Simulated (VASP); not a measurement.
The system is CdO.

```
Cd O
1.0
     0.00000    2.34950    2.34950
     2.34950    0.00000    2.34950
     2.34950    2.34950    0.00000
Cd O
1 1
Direct
  0.00000 0.00000 0.00000
  0.50000 0.50000 0.50000
```

Base run:

| Item | Value |
| --- | --- |
| Program | VASP 6.6.1 |
| Functional | PBE |
| Dispersion | D3(BJ) |
| Potentials or basis | VASP PAW PBE potentials, release 64 (Cd, O) |
| Cutoff | 600 eV |
| k mesh | 10 × 10 × 10 |
| Occupations | fermi-dirac, width 0.05 eV |
| Spin | no spin polarisation |

Its results: band gap on the k mesh zero (bands 9 and 10 overlap by 0.43 eV); pressure 3.7 GPa.

Problem. The run is repeated on the same cell with these changes: functional from PBE to RPBE. What comes out?

Solution. Band gap on the k mesh zero (bands 9 and 10 overlap by 0.35 eV); pressure -9.5 GPa.

Caveats: semilocal functionals underestimate gaps, so a narrow gap can read as zero; the cell stands under pressure (at least some runs); the cell stands under tension (at least some runs); the PAW data sets were made with another functional, which shifts forces and pressure a little (at least some runs).

Wall times with 2 atoms in the input: RPBE+D3(BJ) single point, 18 s on one MPI rank of AMD EPYC 9R14 (Zen 4); PBE+D3(BJ) single point, 41 s on one MPI rank of AMD EPYC 7R43 (Zen 3). Launch command: `mpirun -np 1 vasp_std > vasp.out`. Each time covers all that its run computed. The hosts were shared, so the times are rough.
